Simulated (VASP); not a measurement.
# Ti3H in VASP: notebook

Runs on Ti3H. Level: PBE. Tasks: single point.

Everything below comes from runs of VASP 6.6.1. Logs are shortened: lines on timing, memory, paths and dates and some standing lists are left out, and cuts for length are marked.

### 1 The cell of the first run

The cell holds a slab with vacuum, 8 atoms: a = 4.604 Å, b = 4.604 Å, c = 22.497 Å, α = 90.00°, β = 90.00°, γ = 120.00°.

### 2 Single point, PBE

Input file INCAR:

```
PREC = Accurate
ENCUT = 520
EDIFF = 1E-6
ISMEAR = 0
SIGMA = 0.1
LREAL = False
LASPH = True
NELM = 60
ALGO = Normal
ISIF = 2
LWAVE = False
LCHARG = False
LDIPOL = True
IDIPOL = 3
DIPOL = 0.5 0.5 0.336
GGA = PE
NBANDS = 47
```

Input file KPOINTS:

```
Automatic mesh
0
Gamma
  6 6 1
```

Input file POSCAR:

```
Ti3H
1.0
    4.6037402164      0.0000000000      0.0000000000
   -2.3018701082      3.9869559799      0.0000000000
    0.0000000000      0.0000000000     22.4968206792
Ti H
6 2
Direct
    0.6666666667      0.3333333333      0.1778029019
    0.3333333333      0.6666666667      0.2195747837
    0.0000000000      0.0000000000      0.2613466656
    0.6666666667      0.3333333333      0.2980472718
    0.3333333333      0.6666666667      0.3304570052
    0.0000000000      0.0000000000      0.3776898434
    0.4185444916      1.0000000000      0.5110420198
    0.5814555084      1.0000000000      0.5110420198
```

Potentials or basis: VASP PAW PBE potentials, release 64 (Ti_sv, H).

Launch:

```console
$ cat potpaw_PBE.64/Ti_sv/POTCAR potpaw_PBE.64/H/POTCAR > POTCAR
$ mpirun -np 1 vasp_std > vasp.out
```

OUTCAR:

```text
PREC = Accurate
   ENCUT = 520
   EDIFF = 1E-6
   ISMEAR = 0
   LREAL = False
   LASPH = True
   NELM = 60
   ISIF = 2
   GGA = PE

 ion  position               nearest neighbor table
   1  0.667  0.333  0.178-   4 2.71   2 2.82   2 2.82   2 2.82
   2  0.333  0.667  0.220-   5 2.49   1 2.82   1 2.82   3 2.82   1 2.82   3 2.82   3 2.82
   3  0.000  0.000  0.261-   6 2.62   4 2.78   4 2.78   4 2.78   2 2.82   2 2.82   2 2.82
   4  0.667  0.333  0.298-   1 2.71   5 2.76   5 2.76   5 2.76   3 2.78   3 2.78   3 2.78
   5  0.333  0.667  0.330-   2 2.49   4 2.76   4 2.76   4 2.76   6 2.86   6 2.86   6 2.86
   6  0.000  0.000  0.378-   3 2.62   5 2.86   5 2.86   5 2.86
   7  0.419  0.000  0.511-   8 0.75
   8  0.581  0.000  0.511-   7 0.75

  LATTYP: Found a hexagonal cell.
 ALAT       =     4.6037402164
 C/A-ratio  =     4.8866399105

  Lattice vectors:

 A1 = (   4.6037402164,   0.0000000000,   0.0000000000)
 A2 = (  -2.3018701082,   3.9869559799,   0.0000000000)
 A3 = (   0.0000000000,   0.0000000000,  22.4968206792)

Analysis of symmetry for initial positions (statically):
=====================================================================
 Subroutine PRICEL returns:
 Original cell was already a primitive cell.

 Routine SETGRP: Setting up the symmetry group for a
 hexagonal supercell.

 Subroutine GETGRP returns: Found  2 space group operations
 (whereof  2 operations were pure point group operations)
 out of a pool of 24 trial point group operations.

The static configuration has the point symmetry C_1h.

Analysis of symmetry for dynamics (positions and initial velocities):
=====================================================================
 Subroutine PRICEL returns:
 Original cell was already a primitive cell.

 Routine SETGRP: Setting up the symmetry group for a
 hexagonal supercell.

 Subroutine GETGRP returns: Found  2 space group operations
 (whereof  2 operations were pure point group operations)
 out of a pool of 24 trial point group operations.

The dynamic configuration has the point symmetry C_1h.

 Subroutine INISYM returns: Found  2 space group operations
 (whereof  2 operations are pure point group operations),
 and found     1 'primitive' translations

----------------------------------------------------------------------------------------

                                     Primitive cell

  volume of cell :     412.9271

[... 100 lines left out ...]
   NUPDOWN=      -1.0000    fix difference up-down
   EMIN   =  10.00;   EMAX   =-10.00  energy-range for DOS
   EFERMI =   0.00;   METHOD = LEGACY
   ISMEAR =     0;   SIGMA  =   0.10  broadening in eV -4-tet -1-fermi 0-gaus
   EFERMI_NEDOS =   21; number of points for ismear=-14 and -15
   IALGO  =     38    algorithm
   IMIX   =      4    mixing-type and parameters
     AMIX     =   0.40;   BMIX     =  1.00
     AMIX_MAG =   1.60;   BMIX_MAG =  1.00
  volume/ion in A,a.u.               =      51.62       348.32
  Fermi-wavevector in a.u.,A,eV,Ry     =   0.922984  1.744187 11.590801  0.851900
  Thomas-Fermi vector in A             =   2.048571
   LORBIT       =      0    0 simple, 1 ext, 2 COOP (PROOUT), +10 PAW based schemes
   GGA     = PE    functional components
   LHFCALC =     F    Hartree Fock is set to
   AEXX    =    0.0000 exact exchange contribution
   IVDW    =     0    specifies the selected vdW correction
   LEPSILON=     F    determine dielectric tensor
   LRPA    =     F    only Hartree local field effects (RPA)
 non-spin polarized calculation
 Gauss-broadening in eV      SIGMA  =   0.10
  energy-cutoff  :      520.00
  volume of cell :      412.93
 maximum number of plane-waves:     11163
 NGX is ok and might be reduce to    36

 dipolmoment           0.000000      0.000000      0.126212 electrons x Angstroem

 number of electron      73.9999981 magnetization

 dipolmoment           0.000000      0.000000     -0.024772 electrons x Angstroem

 Free energy of the ion-electron system (eV)
  ---------------------------------------------------
  ext. energy  EPLUGINS =         0.00000000
  ---------------------------------------------------
  free energy    TOTEN  =       -48.49507214 eV

  energy without entropy =      -48.42764809  energy(sigma->0) =      -48.46136012

 E-fermi :  -0.2556     XC(G=0):  -4.1865

 val. band max:       -0.2789953207   @ k =   0.3333   0.3333   0.0000
 cond. band min:      -0.2498945503   @ k =   0.3333   0.3333   0.0000
 fundamental gap:      0.0291007704
 Fermi energy:        -0.2556356680

 k-point     1 :       0.0000    0.0000    0.0000
  band No.  band energies     occupation
      1     -57.3202      2.00000
      2     -57.2926      2.00000
      3     -56.7340      2.00000
      4     -56.6164      2.00000
      5     -56.5562      2.00000
      6     -56.4636      2.00000
[... 639 lines left out ...]
     46       1.0778      0.00000
     47       1.1858      0.00000

------------------------ aborting loop because EDIFF is reached ----------------------------------------

 vacuum level on the upper side and lower side of the slab       (xc-potential included)        -0.244         0.017

  FORCE on cell =-STRESS in cart. coord.  units (eV):
  Direction    XX          YY          ZZ          XY          YZ          ZX
  --------------------------------------------------------------------------------------
  -------------------------------------------------------------------------------------
  Total       -3.9235864     -3.8785638     -0.6395193      0.0000000      0.0151609      0.0000000
  in kB      -15.2237065    -15.0490167     -2.4813663      0.0000000      0.0588250      0.0000000
  external PRESSURE =     -10.9180298 kB  Pullay stress =       0.0000000 kB

 VOLUME and BASIS-vectors are now :
 -----------------------------------------------------------------------------
  energy-cutoff  :      520.00
  volume of cell :      412.93
      direct lattice vectors                 reciprocal lattice vectors
     4.603740216  0.000000000  0.000000000     0.217214689  0.125408959  0.000000000
    -2.301870108  3.986955980  0.000000000     0.000000000  0.250817918  0.000000000
     0.000000000  0.000000000 22.496820679     0.000000000  0.000000000  0.044450725

 POSITION                                       TOTAL-FORCE (eV/Angst)
 -----------------------------------------------------------------------------------
      2.30187      1.32899      4.00000         0.000000      0.006069      0.137327
     -0.00000      2.65797      4.93973        -0.000000     -0.012855      0.493077
      0.00000      0.00000      5.87947         0.000000     -0.001258     -0.569119
      2.30187      1.32899      6.70512         0.000000      0.008104     -0.034096
     -0.00000      2.65797      7.43423         0.000000      0.001572     -0.013440
      0.00000      0.00000      8.49682        -0.000000     -0.004847     -0.089354
      1.92687      0.00000     11.49682        -0.000661      0.001607      0.037803
      2.67687      0.00000     11.49682         0.000661      0.001607      0.037803
 -----------------------------------------------------------------------------------
    total drift:                               -0.000000     -0.000017      0.000765

  FREE ENERGIE OF THE ION-ELECTRON SYSTEM (eV)
  ---------------------------------------------------
  free  energy   TOTEN  =       -48.4950721388 eV

  energy  without entropy=      -48.4276480917  energy(sigma->0) =      -48.46136012

 vacuum level on the upper side and lower side of the slab         2.864         3.146
```

stdout:

```text
POSCAR found type information on POSCAR TiH
 POSCAR found :  2 types and       8 ions
 scaLAPACK will be used
 LDA part: xc-table for (Slater+PW92), standard interpolation
 POSCAR, INCAR and KPOINTS ok, starting setup
 FFT: planning ... GRIDC
 FFT: planning ... GRID_SOFT
 FFT: planning ... GRID
 WAVECAR not read
 entering main loop
```

Wall time 7.4 min (1 thread of AMD EPYC 9R45 (Zen 5), shared host); peak memory 0.53 GiB.

What came out:

```
Free energy            : -48.4951 eV
Largest force          : 0.569 eV/Å
Band gap on the k mesh : zero (bands 37 and 38 overlap by 0.25 eV)
```

Forces on the atoms (eV/Å):
```
Ti   0.000  0.006  0.137
Ti   0.000 -0.013  0.493
Ti   0.000 -0.001 -0.569
Ti   0.000  0.008 -0.034
Ti   0.000  0.002 -0.013
Ti   0.000 -0.005 -0.089
H   -0.001  0.002  0.038
H    0.001  0.002  0.038
```

Levels at points of the mesh, in eV from the Fermi level:
```tsv
k point	band 33	band 34	band 35	band 36	band 37	band 38	band 39	band 40	band 41	band 42
(0.00, 0.00, 0.00)	-0.64	-0.45	-0.45	-0.16	-0.16	-0.13	0.04	0.04	0.55	0.73
(0.50, 0.00, 0.00)	-0.64	-0.37	-0.30	-0.26	-0.11	0.05	0.11	0.41	0.61	0.64
(0.00, 0.50, 0.00)	-0.64	-0.37	-0.34	-0.27	-0.11	0.05	0.08	0.41	0.60	0.66
```

### 3 Single point, PBE

Input file INCAR:

```
PREC = Accurate ; ENCUT = 520
EDIFF = 1E-6 ; ISMEAR = 0
SIGMA = 0.1 ; LREAL = False
LASPH = True ; NELM = 100
ALGO = Normal ; ISIF = 2
LWAVE = False ; LCHARG = False
LDIPOL = True ; IDIPOL = 3
DIPOL = 0.5 0.5 0.311 ; GGA = PE
NBANDS = 47
```

KPOINTS is that of step 2.

POSCAR: that of step 2 with these lines changed.

```diff
@@ -14,3 +14,3 @@
     0.0000000000      0.0000000000      0.3776898434
-    0.4185444916      1.0000000000      0.5110420198
-    0.5814555084      1.0000000000      0.5110420198
+    0.3717347261      1.0000000000      0.4119169020
+    0.6282652739      1.0000000000      0.4119169020
```

Potentials or basis: VASP PAW PBE potentials, release 64 (Ti_sv, H).

Launch:

```console
$ cat potpaw_PBE.64/Ti_sv/POTCAR potpaw_PBE.64/H/POTCAR > POTCAR
$ mpirun -np 1 vasp_std > vasp.out
```

Run time: 6.8 min. Hardware: 1 thread of AMD EPYC 9R45 (Zen 5), shared host; peak memory 0.53 GiB.

The run converged. Its results:

```
Free energy            : -48.1560 eV
Largest force          : 2.036 eV/Å
Band gap on the k mesh : zero (bands 37 and 38 overlap by 0.18 eV)
```

Forces in eV/Å, atoms in the order of the input:
```
Ti   0.000 -0.010  0.115
Ti   0.000  0.088  0.306
Ti   0.000 -0.105 -0.862
Ti   0.000 -0.050 -0.341
Ti   0.000  0.990  1.779
Ti   0.000  0.126  0.223
H   -0.255 -0.519 -0.610
H    0.255 -0.519 -0.610
```

Levels at points of the mesh, in eV from the Fermi level:
```csv
k point,band 35,band 36,band 37,band 38,band 39,band 40
"(0.00, 0.00, 0.00)",-0.42,-0.19,-0.12,-0.03,-0.02,0.08
"(0.50, 0.00, 0.00)",-0.38,-0.24,-0.12,0.00,0.22,0.41
"(0.00, 0.50, 0.00)",-0.31,-0.19,-0.04,0.03,0.11,0.49
```

### 4 Single point, PBE

Input file INCAR:

```
PREC = Accurate
ENCUT = 520
EDIFF = 1E-6
ISMEAR = 0
SIGMA = 0.1
LREAL = False
LASPH = True
NELM = 100
ALGO = Normal
ISIF = 2
LWAVE = False
LCHARG = False
LDIPOL = True
IDIPOL = 3
DIPOL = 0.5 0.5 0.318
GGA = PE
NBANDS = 47
```

KPOINTS is that of step 3.

POSCAR: that of step 3 with these lines changed.

```diff
@@ -14,3 +14,3 @@
     0.0000000000      0.0000000000      0.3776898434
-    0.3717347261      1.0000000000      0.4119169020
-    0.6282652739      1.0000000000      0.4119169020
+    0.3717347261      1.0000000000      0.4403653663
+    0.6282652739      1.0000000000      0.4403653663
```

Launch:

```console
$ cat potpaw_PBE.64/Ti_sv/POTCAR potpaw_PBE.64/H/POTCAR > POTCAR
$ mpirun -np 1 vasp_std > vasp.out
```

Wall time 6.6 min (1 thread of AMD EPYC 9R45 (Zen 5), shared host); peak memory 0.53 GiB.

Results (log left out):

| Quantity | Value |
| --- | --- |
| Free energy | -47.3692 eV |
| Largest force | 1.627 eV/Å |
| Band gap on the k mesh | zero (bands 37 and 38 overlap by 0.21 eV) |

Forces on the atoms (eV/Å):
```
Ti   0.000 -0.054  0.124
Ti   0.000  0.018  0.398
Ti   0.000  0.011 -0.534
Ti   0.000  0.099 -0.394
Ti   0.000  0.302  0.788
Ti   0.000  0.140  0.308
H    1.569 -0.258 -0.345
H   -1.569 -0.258 -0.345
```

Levels at points of the mesh, in eV from the Fermi level:
```tsv
k point	band 35	band 36	band 37	band 38	band 39	band 40
(0.00, 0.00, 0.00)	-0.47	-0.19	-0.17	-0.11	0.01	0.06
(0.50, 0.00, 0.00)	-0.37	-0.24	-0.13	-0.01	0.18	0.38
(0.00, 0.50, 0.00)	-0.32	-0.24	-0.10	0.02	0.17	0.29
```

### 5 The runs side by side

| cell | gap on the mesh (eV) | largest force (eV/Å) |
| --- | --- | --- |
| as given, atomic positions A | none | 0.57 |
| as given, atomic positions B | none | 2.04 |
| as given, atomic positions C | none | 1.63 |

Alike in all rows: task single point; level PBE; potentials or basis VASP PAW PBE potentials, release 64 (Ti_sv, H); no spin polarisation; k mesh 6 × 6 × 1; cutoff (eV) 520; smearing gaussian 0.1 eV.

Total energies depend on the potentials used, so only differences within one code and one set of settings carry meaning.

The gap in the log of VASP goes by the Fermi energy; the results here count the filled bands.